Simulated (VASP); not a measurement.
# CO2 in VASP: a series of runs

CO2 is run at these levels: PBE+D3(BJ); tasks: single point.

All numbers are computed with VASP 6.6.1; they aren't measurements. Logs are shortened: lines on timing, memory, paths and dates and some standing lists are left out, and cuts for length are marked.

### Step 1. The cell of the first run

The cell holds a disordered packing, 18 atoms: a = 7.343 Å, b = 7.343 Å, c = 7.343 Å, α = 90.00°, β = 90.00°, γ = 90.00°.

### Step 2. Single point, PBE+D3(BJ)

File INCAR:

```
ALGO     = Normal         # electronic algorithm
EDIFF    = 1E-6           # SCF threshold, eV
ENCUT    = 520            # plane-wave cutoff, eV
GGA      = PE             # functional
GGA_COMPAT= False        
ISIF     = 2              # what is computed and relaxed
ISMEAR   = -1             # smearing method
IVDW     = 12             # dispersion correction
LASPH    = True           # aspherical terms in the spheres
LCHARG   = False          # write CHGCAR
LREAL    = False          # projectors in reciprocal space
LWAVE    = False          # write WAVECAR
NBANDS   = 63             # bands
NELM     = 120            # most SCF steps
PREC     = Accurate       # precision mode
SIGMA    = 0.05           # smearing width, eV
```

File KPOINTS:

```
k-points
0
Gamma
  1 1 1
```

File POSCAR:

```
CO2
1.0
    7.3434200000      0.0000000000      0.0000000000
    0.0000000000      7.3434200000      0.0000000000
    0.0000000000      0.0000000000      7.3434200000
C O
6 12
Direct
    0.2924114377      0.3313306334      0.3862233128
    0.6211819561      0.1651274202      0.9120818365
    0.1283734282      1.0027480384      0.8219603400
    0.2015409714      0.5097488636      0.8785552236
    0.8306211547      0.5640696024      0.2898649403
    0.1212105531      0.8922273273      0.3472087937
    0.1952360072      0.2682265212      0.2699287253
    0.4070038211      0.3783795561      0.4879606505
    0.5627486920      0.1801612872      1.0612630082
    0.6530063649      0.1478194084      0.7522108228
    0.2573868851      0.9720130402      0.7329418718
    0.0154832489      1.0389300898      0.9247326178
    0.3343401303      0.5643828080      0.9518997960
    0.0662906384      0.4749966637      0.7970809241
    0.7443125955      0.4880287387      0.3960143911
    0.8999349077      0.6350991772      0.1619408940
    0.2825658889      0.8845605998      0.3532005523
   -0.0366995215      0.9185638299      0.3449074137
```

Potentials or basis: VASP PAW PBE potentials, release 64 (C, O).

Started as:

```
$ cat potpaw_PBE.64/C/POTCAR potpaw_PBE.64/O/POTCAR > POTCAR
$ mpirun -np 1 vasp_gam > vasp.out
```

OUTCAR:

```text
EDIFF = 1E-6
   ENCUT = 520
   GGA = PE
   ISIF = 2
   ISMEAR = -1
   IVDW = 12
   LASPH = True
   LREAL = False
   NELM = 120
   PREC = Accurate
 IVDW          = 12

 ion  position               nearest neighbor table
   1  0.292  0.331  0.386-   8 1.18   7 1.21
   2  0.621  0.165  0.912-   9 1.18  10 1.20
   3  0.128  0.003  0.822-  12 1.15  11 1.17
   4  0.202  0.510  0.879-  13 1.18  14 1.19
   5  0.831  0.564  0.290-  15 1.15  16 1.19
   6  0.121  0.892  0.347-  18 1.18  17 1.19
   7  0.195  0.268  0.270-   1 1.21
   8  0.407  0.378  0.488-   1 1.18
   9  0.563  0.180  0.061-   2 1.18
  10  0.653  0.148  0.752-   2 1.20
  11  0.257  0.972  0.733-   3 1.17
  12  0.015  0.039  0.925-   3 1.15
  13  0.334  0.564  0.952-   4 1.18
  14  0.066  0.475  0.797-   4 1.19
  15  0.744  0.488  0.396-   5 1.15
  16  0.900  0.635  0.162-   5 1.19
  17  0.283  0.885  0.353-   6 1.19
  18  0.963  0.919  0.345-   6 1.18

  LATTYP: Found a simple cubic cell.
 ALAT       =     7.3434200000

  Lattice vectors:

 A1 = (   7.3434200000,   0.0000000000,   0.0000000000)
 A2 = (   0.0000000000,   7.3434200000,   0.0000000000)
 A3 = (   0.0000000000,   0.0000000000,   7.3434200000)

Analysis of symmetry for initial positions (statically):
=====================================================================
 Subroutine PRICEL returns:
 Original cell was already a primitive cell.

 Routine SETGRP: Setting up the symmetry group for a
 simple cubic supercell.

 Subroutine GETGRP returns: Found  1 space group operations
 (whereof  1 operations were pure point group operations)
 out of a pool of 48 trial point group operations.

The static configuration has the point symmetry C_1 .

Analysis of symmetry for dynamics (positions and initial velocities):
=====================================================================
 Subroutine PRICEL returns:
 Original cell was already a primitive cell.

 Routine SETGRP: Setting up the symmetry group for a
 simple cubic supercell.

 Subroutine GETGRP returns: Found  1 space group operations
 (whereof  1 operations were pure point group operations)
 out of a pool of 48 trial point group operations.

The dynamic configuration has the point symmetry C_1 .

 Subroutine INISYM returns: Found  1 space group operations
 (whereof  1 operations are pure point group operations),
 and found     1 'primitive' translations

----------------------------------------------------------------------------------------

                                     Primitive cell

  volume of cell :     395.9999

  direct lattice vectors                    reciprocal lattice vectors
     7.343420000  0.000000000  0.000000000     0.136176332  0.000000000  0.000000000
     0.000000000  7.343420000  0.000000000     0.000000000  0.136176332  0.000000000
     0.000000000  0.000000000  7.343420000     0.000000000  0.000000000  0.136176332

  length of vectors
     7.343420000  7.343420000  7.343420000     0.136176332  0.136176332  0.136176332

  position of ions in fractional coordinates (direct lattice)
     0.292411438  0.331330633  0.386223313
     0.621181956  0.165127420  0.912081837
     0.128373428  0.002748038  0.821960340
     0.201540971  0.509748864  0.878555224
     0.830621155  0.564069602  0.289864940
     0.121210553  0.892227327  0.347208794
[... 10 lines left out ...]
     0.282565889  0.884560600  0.353200552
     0.963300479  0.918563830  0.344907414

  ion indices of the primitive-cell ions
   primitive index   ion index
                 1           1
                 2           2
                 3           3
                 4           4
                 5           5
                 6           6
[... 10 lines left out ...]
                17          17
                18          18

----------------------------------------------------------------------------------------

 KPOINTS: k-points

Automatic generation of k-mesh.
 Grid dimensions read from file:
 generate k-points for:    1    1    1

 Generating k-lattice:

  Cartesian coordinates                     Fractional coordinates (reciprocal lattice)
     0.136176332  0.000000000  0.000000000     1.000000000  0.000000000  0.000000000
     0.000000000  0.136176332  0.000000000     0.000000000  1.000000000  0.000000000
     0.000000000  0.000000000  0.136176332     0.000000000  0.000000000  1.000000000

  Length of vectors
     0.136176332  0.136176332  0.136176332

  Shift w.r.t. Gamma in fractional coordinates (k-lattice)
     0.000000000  0.000000000  0.000000000

 Subroutine IBZKPT returns following result:
 ===========================================

 Found      1 irreducible k-points:

 Following reciprocal coordinates:
            Coordinates               Weight
  0.000000  0.000000  0.000000      1.000000
   k-points           NKPTS =      1   k-points in BZ     NKDIM =      1   number of bands    NBANDS=     63
   number of dos      NEDOS =    301   number of ions     NIONS =     18
   total plane-waves  NPLWV = 175616
   dimension x,y,z NGX =    56 NGY =   56 NGZ =   56
   dimension x,y,z NGXF=   112 NGYF=  112 NGZF=  112
   ions per type =               6  12
   NGX,Y,Z   is equivalent  to a cutoff of  12.68, 12.68, 12.68 a.u.
   NGXF,Y,Z  is equivalent  to a cutoff of  25.36, 25.36, 25.36 a.u.
 SYSTEM =  unknown system
   PREC   = accura    normal or accurate (medium, high low for compatibility)
   ISTART =      0    job   : 0-new  1-cont  2-samecut
   ICHARG =      2    charge: 1-file 2-atom 10-const
   ISPIN  =      1    spin polarized calculation?
   LNONCOLLINEAR =      F non collinear calculations
   LSORBIT =      F    spin-orbit coupling
   LASPH  =      T    aspherical Exc in radial PAW
   ENCUT  =  520.0 eV  38.22 Ry    6.18 a.u.  13.65 13.65 13.65*2*pi/ulx,y,z
   NELM   =    120;   NELMIN=  2; NELMDL= -5     # of ELM steps
   EDIFF  = 0.1E-05   stopping-criterion for ELM
   LREAL  =      F    real-space projection
   EDIFFG = 0.1E-04   stopping-criterion for IOM
   NSW    =      0    number of steps for IOM
   IBRION =     -1    ionic relax: 0-MD 1-quasi-New 2-CG
   NFREE  =      0    steps in history (QN), initial steepest desc. (CG)
   ISIF   =      2    stress and relaxation
   ISYM   =      2    0-nonsym 1-usesym 2-fastsym
   POTIM  = 0.5000    time-step for ionic-motion
   TEBEG  =    0.0;   TEEND  =   0.0 temperature during run
   PSTRESS=    0.0 pullay stress
   NELECT =      96.0000    total number of electrons
   NUPDOWN=      -1.0000    fix difference up-down
   EMIN   =  10.00;   EMAX   =-10.00  energy-range for DOS
   EFERMI =   0.00;   METHOD = LEGACY
   ISMEAR =    -1;   SIGMA  =   0.05  broadening in eV -4-tet -1-fermi 0-gaus
   EFERMI_NEDOS =   21; number of points for ismear=-14 and -15
   IALGO  =     38    algorithm
   IMIX   =      4    mixing-type and parameters
     AMIX     =   0.40;   BMIX     =  1.00
     AMIX_MAG =   1.60;   BMIX_MAG =  1.00
  volume/ion in A,a.u.               =      22.00       148.46
  Fermi-wavevector in a.u.,A,eV,Ry     =   1.020783  1.929001 14.177250  1.041998
  Thomas-Fermi vector in A             =   2.154372
   LORBIT       =      0    0 simple, 1 ext, 2 COOP (PROOUT), +10 PAW based schemes
   GGA     = PE    functional components
   LHFCALC =     F    Hartree Fock is set to
   AEXX    =    0.0000 exact exchange contribution
   IVDW    =    12    specifies the selected vdW correction
   LEPSILON=     F    determine dielectric tensor
   LRPA    =     F    only Hartree local field effects (RPA)
 non-spin polarized calculation
  energy-cutoff  :      520.00
  volume of cell :      396.00
 maximum number of plane-waves:      5390
 NGX is ok and might be reduce to    54

 number of electron      95.9999998 magnetization

 Free energy of the ion-electron system (eV)
  ---------------------------------------------------
  ext. energy  EPLUGINS =         0.00000000
  ---------------------------------------------------
  free energy    TOTEN  =      -137.14407650 eV

  energy without entropy =     -137.14407650  energy(sigma->0) =     -137.14407650

 E-fermi :  -3.8319     XC(G=0):  -6.1408

 val. band max:       -5.0669269142   @ k =   0.0000   0.0000   0.0000
 cond. band min:       0.6587296231   @ k =   0.0000   0.0000   0.0000
 fundamental gap:      5.7256565373
 Fermi energy:        -3.8318529390

 k-point     1 :       0.0000    0.0000    0.0000
  band No.  band energies     occupation
      1     -26.2098      2.00000
      2     -25.8520      2.00000
      3     -25.7805      2.00000
      4     -25.6614      2.00000
      5     -25.5512      2.00000
      6     -25.3536      2.00000
[... 52 lines left out ...]
     59       2.8250      0.00000
     60       2.9334      0.00000
 [bands above 60 left out]

------------------------ aborting loop because EDIFF is reached ----------------------------------------

 Edisp (eV)   -0.80746

 E8    (eV) :    -0.2022

  FORCE on cell =-STRESS in cart. coord.  units (eV):
  Direction    XX          YY          ZZ          XY          YZ          ZX
  --------------------------------------------------------------------------------------
  -------------------------------------------------------------------------------------
  Total      -1.35056     1.13300    -2.56895    -0.27184    -0.83835    -4.15737
  in kB      -5.46424     4.58401   -10.39373    -1.09985    -3.39187   -16.82032
  external pressure =       -3.76 kB  Pullay stress =        0.00 kB

 VOLUME and BASIS-vectors are now :
 -----------------------------------------------------------------------------
  energy-cutoff  :      520.00
  volume of cell :      396.00
      direct lattice vectors                 reciprocal lattice vectors
     7.343420000  0.000000000  0.000000000     0.136176332  0.000000000  0.000000000
     0.000000000  7.343420000  0.000000000     0.000000000  0.136176332  0.000000000
     0.000000000  0.000000000  7.343420000     0.000000000  0.000000000  0.136176332

 POSITION                                       TOTAL-FORCE (eV/Angst)
 -----------------------------------------------------------------------------------
      2.14730      2.43310      2.83620        -0.083230     -1.436645     -1.897717
      4.56160      1.21260      6.69780        -0.788716     -0.330544     -2.346738
      0.94270      0.02018      6.03600         1.845714     -0.104626     -0.414243
      1.48000      3.74330      6.45160        -0.211574      0.957896     -0.419871
      6.09960      4.14220      2.12860         0.713644      1.116968     -3.346111
      0.89010      6.55200      2.54970         1.099730      0.974655      0.152504
[... 10 lines left out ...]
      2.07500      6.49570      2.59370        -1.010092     -0.575042     -0.271011
      7.07392      6.74540      2.53280         0.099878      0.017933      0.369981
 -----------------------------------------------------------------------------------
    total drift:                               -0.000436      0.000407      0.001252

  FREE ENERGIE OF THE ION-ELECTRON SYSTEM (eV)
  ---------------------------------------------------
  free  energy   TOTEN  =      -137.9515341770 eV

  energy  without entropy=     -137.9515341770  energy(sigma->0) =     -137.95153418
```

Run time: 56 s. Hardware: 1 thread of Intel Xeon 8481C, shared host; peak memory 0.38 GiB.

What came out:

```
Free energy                : -137.9515 eV
Pressure                   : -0.4 GPa
Largest force              : 3.599 eV/Å
Dispersion energy per atom : -0.045 eV
```

Forces in eV/Å, atoms in the order of the input:
```
C   -0.083 -1.437 -1.898
C   -0.789 -0.331 -2.347
C    1.846 -0.105 -0.414
C   -0.212  0.958 -0.420
C    0.714  1.117 -3.346
C    1.100  0.975  0.153
O    0.794  1.336  1.812
O   -0.927  0.227  0.120
O    0.722  0.024 -0.211
O    0.113  0.299  2.521
O    0.157 -0.255 -0.702
O   -2.065  0.403  1.313
O   -0.599 -0.677 -0.149
O    0.852 -0.285  0.536
O   -0.823 -1.042  2.270
O    0.110 -0.651  0.665
O   -1.010 -0.575 -0.271
O    0.100  0.018  0.370
```

Levels at points of the mesh, in eV from the Fermi level:
| k point | band 45 | band 46 | band 47 | band 48 | band 49 | band 50 | band 51 | band 52 |
| --- | --- | --- | --- | --- | --- | --- | --- | --- |
| (0.00, 0.00, 0.00) | -1.61 | -1.51 | -1.46 | -1.24 | 4.49 | 5.75 | 5.91 | 6.01 |

Caveat: the k points lie up to 0.86 Å⁻¹ apart, too coarse for converged energies, forces and pressures.

### Step 3. Single point, PBE+D3(BJ)

File INCAR:

```
PREC     = Accurate       # precision mode
ENCUT    = 520            # plane-wave cutoff, eV
EDIFF    = 1E-6           # SCF threshold, eV
ISMEAR   = -1             # smearing method
SIGMA    = 0.05           # smearing width, eV
LREAL    = False          # projectors in reciprocal space
LASPH    = True           # aspherical terms in the spheres
NELM     = 120            # most SCF steps
ALGO     = Normal         # electronic algorithm
ISIF     = 2              # what is computed and relaxed
LWAVE    = False          # write WAVECAR
LCHARG   = False          # write CHGCAR
GGA      = PE             # functional
IVDW     = 12             # dispersion correction
NBANDS   = 63             # bands
GGA_COMPAT= False
```

File KPOINTS:

```
regular mesh
0
Gamma
  1 1 1
```

File POSCAR:

```
CO2
1.0
    7.3434200000      0.0000000000      0.0000000000
    0.0000000000      7.3434200000      0.0000000000
    0.0000000000      0.0000000000      7.3434200000
C O
6 12
Direct
    0.4798036882      0.0094914903      0.3757649705
    0.6285899486      0.3289066947      0.7640717813
    0.1175746451      1.0305416277      0.8488960185
    0.4395499645      0.7223065002      0.7958008666
    0.4904118245      0.4892270904      0.2716173118
   -0.0253424154      0.6767146643      0.2863379733
    0.3278172840     -0.0124737520      0.4175166339
    0.6274324497      0.0682924305      0.3317119271
    0.5032123997      0.2499788927      0.8105623810
    0.7452794475      0.4274847414      0.7166551825
    0.2343730850      0.9882724943      0.9392490148
    0.0072309632      1.1030691422      0.7529325573
    0.5744190037      0.7811482933      0.8663674419
    0.3246988460      0.6296248887      0.7357607218
    0.5968744808      0.5463122088      0.3760237056
    0.3877348701      0.4241075684      0.1683275640
   -0.0625730246      0.5195807948      0.3064920705
    0.0233406233      0.8299811260      0.2891159705
```

Potentials or basis: VASP PAW PBE potentials, release 64 (C, O).

Started as:

```
$ cat potpaw_PBE.64/C/POTCAR potpaw_PBE.64/O/POTCAR > POTCAR
$ mpirun -np 1 vasp_gam > vasp.out
```

It took 57 s on 1 thread of Intel Xeon 8481C, shared host; peak memory 0.38 GiB.

Results (log left out):

```yaml
Free_energy: -137.6722 eV
Pressure: 0.7 GPa
Largest_force: 7.385 eV/Å
Dispersion_energy_per_atom: -0.045 eV
```

Forces on the atoms (eV/Å):
```
C    2.664  2.651 -0.997
C    2.616  2.610 -1.130
C   -4.804  3.689 -4.226
C    2.747 -0.456  1.495
C    0.261 -0.271  0.196
C    0.308 -1.351  1.235
O   -0.361 -0.898  0.381
O   -2.110 -1.661  0.708
O   -2.978 -2.581  1.114
O    0.542 -0.167  0.012
O    3.827 -2.251  3.329
O    0.779 -1.398  0.970
O   -1.679  0.145 -0.906
O   -0.971  0.317 -0.587
O   -0.322  0.466  0.221
O   -0.463 -0.013 -0.383
O    0.486  1.575 -0.827
O   -0.542 -0.405 -0.607
```

Stress tensor (GPa, compression positive):
```
 2.02  0.04  0.50
 0.04 -0.44 -0.18
 0.50 -0.18  0.57
```

Levels at points of the mesh, in eV from the Fermi level:
| k point | band 45 | band 46 | band 47 | band 48 | band 49 | band 50 | band 51 | band 52 |
| --- | --- | --- | --- | --- | --- | --- | --- | --- |
| (0.00, 0.00, 0.00) | -1.47 | -1.43 | -1.34 | -1.19 | 4.54 | 5.61 | 5.83 | 6.20 |

Caveat: the k points lie up to 0.86 Å⁻¹ apart, too coarse for converged energies, forces and pressures; the atoms stand as in a frame of molecular dynamics.

### Step 4. Single point, PBE+D3(BJ)

File INCAR:

```
SYSTEM = CO2
PREC = Accurate
ENCUT = 520
EDIFF = 1E-6
ISMEAR = -1
SIGMA = 0.05
LREAL = .False.
LASPH = .True.
NELM = 120
ALGO = Normal
ISIF = 2
LWAVE = .False.
LCHARG = .True.
GGA = PE
IVDW = 12
LELF = .True.
LVHAR = .True.
NBANDS = 63
GGA_COMPAT = .False.
```

File KPOINTS:

```
regular mesh
0
Gamma
  1 1 1
  0 0 0
```

File POSCAR:

```
CO2
1.0
    7.3434200000      0.0000000000      0.0000000000
    0.0000000000      7.3434200000      0.0000000000
    0.0000000000      0.0000000000      7.3434200000
C O
6 12
Direct
    0.2589256777      0.2863243557      0.3373223920
    0.6069651470      0.1747550869      0.9615546979
    0.0893044385      1.0305280101      0.8054285333
    0.2004243255      0.4474073388      0.7998861566
    0.8720187597      0.5166257684      0.1265486653
    0.1188547026      0.8168537276      0.3222204368
    0.1551729303      0.3385615966      0.2311593236
    0.3439677970      0.1955764480      0.4498993657
    0.5665071588      0.1022684253      1.0885799804
    0.6614765327      0.2425709002      0.8219194871
    0.1708740614      0.9256858521      0.7251525856
   -0.0006944993      1.1441263063      0.8769347252
    0.3399233600      0.4020333850      0.8811698092
    0.0749923060      0.5016327542      0.7211217662
    0.7711801858      0.4335854411      0.2193392180
    0.9645369596      0.6111593781      0.0405941646
    0.1939287144      0.9115916017      0.2201290407
    0.0360322574      0.7350662226      0.4268310950
```

Started as:

```
$ cat potpaw_PBE.64/C/POTCAR potpaw_PBE.64/O/POTCAR > POTCAR
$ mpirun -np 1 vasp_gam > vasp.out
```

Wall time 40 s (1 thread of Intel Xeon (Emerald Rapids), shared host); peak memory 0.39 GiB.

It converged, with:

```
Free energy                : -137.3730 eV
Pressure                   : 2.0 GPa
Largest force              : 9.839 eV/Å
Dispersion energy per atom : -0.049 eV
```

Forces on the atoms (eV/Å):
```
C    2.394 -4.399  4.092
C    3.272  3.990 -8.377
C   -2.510  3.033  1.789
C    4.598 -0.965  2.470
C   -1.626 -0.541  1.325
C    0.338  1.199 -0.753
O   -0.591  1.314 -1.190
O   -1.569  3.053 -2.576
O   -2.229 -3.307  6.096
O   -1.060 -0.846  2.119
O    2.154 -2.589 -1.551
O    0.733 -0.736  0.045
O   -3.779  1.088 -1.947
O   -0.866  0.045 -0.876
O    0.118 -0.199 -0.218
O    0.998  1.030 -0.930
O    0.979  0.635 -1.196
O   -1.353 -1.803  1.679
```

Stress tensor (GPa, compression positive):
```
 1.03  1.13 -2.59
 1.13  2.15 -0.65
-2.59 -0.65  2.88
```

Levels at points of the mesh, in eV from the Fermi level:
| k point | band 46 | band 47 | band 48 | band 49 | band 50 | band 51 |
| --- | --- | --- | --- | --- | --- | --- |
| (0.00, 0.00, 0.00) | -1.72 | -1.55 | -1.25 | 4.38 | 5.41 | 5.87 |

Caveat: the k points lie up to 0.86 Å⁻¹ apart, too coarse for converged energies, forces and pressures.

### Step 5. Summary

| cell | pressure (GPa) | largest force (eV/Å) |
| --- | --- | --- |
| as given, atomic positions A | -0.4 | 3.60 |
| as given, atomic positions B | 0.7 | 7.38 |
| as given, atomic positions C | 2.0 | 9.84 |

Alike in all rows: task single point; level PBE+D3(BJ); potentials or basis VASP PAW PBE potentials, release 64 (C, O); no spin polarisation; k mesh 1 × 1 × 1; cutoff (eV) 520; smearing fermi-dirac 0.05 eV.

Caveats: all runs use coarse meshes; the atoms stand as in a frame of molecular dynamics (at least some runs).

Total energies depend on the potentials used, so only differences within one code and one set of settings carry meaning.
